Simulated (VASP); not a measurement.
Set up this calculation in VASP 6.6.1, as the native input.

| Property | Result |
| --- | --- |
| Task | single point |
| Functional | PBE |
| Potentials or basis | VASP PAW PBE potentials, release 64 (In_d, P) |
| Cutoff | 520 eV |
| k mesh | 6 × 6 × 6 |
| Occupations | gaussian, width 0.2 eV |
| Spin | no spin polarisation |
| Dipole correction | no |
| Further INCAR settings | ALGO = Normal; EDIFF = 1e-06; NBANDS = 26 |

The structure of InP lies in POSCAR:

```
InP
1.0
    0.0004502156     -2.7616143136     -2.7616234432
   -2.7607854351     -0.0001318602     -2.7610616044
    2.7972615170      2.7961263102     -5.5579184282
In P
2 2
Direct
    0.9999350118      1.0000436255     -0.0000713758
    0.4999760589      0.4998881556      0.5000809726
    0.2497989507      0.2503088224      0.2499187786
    0.7502899785      0.7497593966      0.7500716245
```

These files were run (other wordings do the same):

INCAR

```
SYSTEM = InP
ALGO = Normal
EDIFF = 1E-6
ENCUT = 520
GGA = PE
ISIF = 2
ISMEAR = 0
LASPH = .TRUE.
LCHARG = .FALSE.
LREAL = .FALSE.
LWAVE = .FALSE.
NBANDS = 26
NELM = 100
PREC = Accurate
SIGMA = 0.2
```

KPOINTS

```
k-points
0
G
  6 6 6
  0 0 0
```

Potentials or basis: VASP PAW PBE potentials, release 64 (In_d, P).

Run with:

```bash
$ cat potpaw_PBE.64/In_d/POTCAR potpaw_PBE.64/P/POTCAR > POTCAR
$ mpirun -np 1 vasp_std > vasp.out
```

It gave:

The pressure is 0.0 GPa. The largest force is 0.004 eV/Å and the band gap on the k mesh is zero (band 18 reaches 7.34 eV, above the bottom of band 19 at 6.61 eV).

Caveat: spin-orbit coupling is left out, which moves the levels of the heavy elements.

Run time: 2.5 min on 1 thread of Intel(R) Xeon(R) Platinum 8488C (Sapphire Rapids) (shared host), peak memory 0.34 GiB.
